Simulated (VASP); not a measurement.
A run of VASP 6.6.1 is set up as follows.

The input INCAR:

```
PREC = Accurate ; ENCUT = 600
EDIFF = 1E-7 ; ISMEAR = 0
SIGMA = 0.1 ; LREAL = F
LASPH = T ; NELM = 150
ALGO = Normal ; ISIF = 3
LWAVE = F ; LCHARG = F
ISPIN = 2 ; MAGMOM = 3.79 0.36
LORBIT = 11 ; LMAXMIX = 4
GGA = PS ; IBRION = 2
NSW = 100 ; EDIFFG = -0.05
```

Contents of KPOINTS:

```
Automatic mesh
0
Gamma
  12 12 12
```

File POSCAR:

```
FeO
1.0
    1.5188209023      0.8768916568      2.5195772846
   -1.5188209023      0.8768916568      2.5195772846
    0.0000000000     -1.7537833135      2.5195772846
Fe O
1 1
Direct
    0.0000000000      0.0000000000      0.0000000000
    0.5000000000      0.5000000000      0.5000000000
```

Potentials or basis: VASP PAW PBE potentials, release 64 (Fe, O).

The run is started by

```sh
$ cat potpaw_PBE.64/Fe/POTCAR potpaw_PBE.64/O/POTCAR > POTCAR
$ mpirun -np 1 vasp_std > vasp.out
```

Problem. Predict the relaxed cell.

Solution. a = 3.017 Å, b = 3.017 Å, c = 3.017 Å, α = 59.40°, β = 59.40°, γ = 59.40°.

Problem. Estimate the relaxed volume.

Solution. 9.58 Å³/atom.

Problem. What does it give for the band gap on the k mesh?

Solution. Zero (filled and empty bands overlap).

Step by step:
```csv
step,energy change (eV),largest force (eV/Å),pressure (GPa),volume (Å³)
1,0.0000,0.0000,-9.39,20.13
2,-0.0131,0.0000,8.24,18.46
3,-0.0303,0.0000,0.00,19.15
```

Caveat: the PAW data sets were made with another functional, which shifts forces and pressure a little; a cell with one magnetic atom can't hold antiferromagnetic order, which such compounds often take; semilocal functionals often make such compounds metallic where correlation or magnetic order opens a gap, which also shifts bond lengths. With open d or f shells a metallic result of PBEsol can be an artefact of self-interaction; +U or a hybrid may open a gap.

Time and hardware: the PBEsol cell relaxation behind this (2 atoms in its input) took 6.1 min of wall time on one MPI rank of Intel Xeon 8481C. The host was shared, so the time is rough.
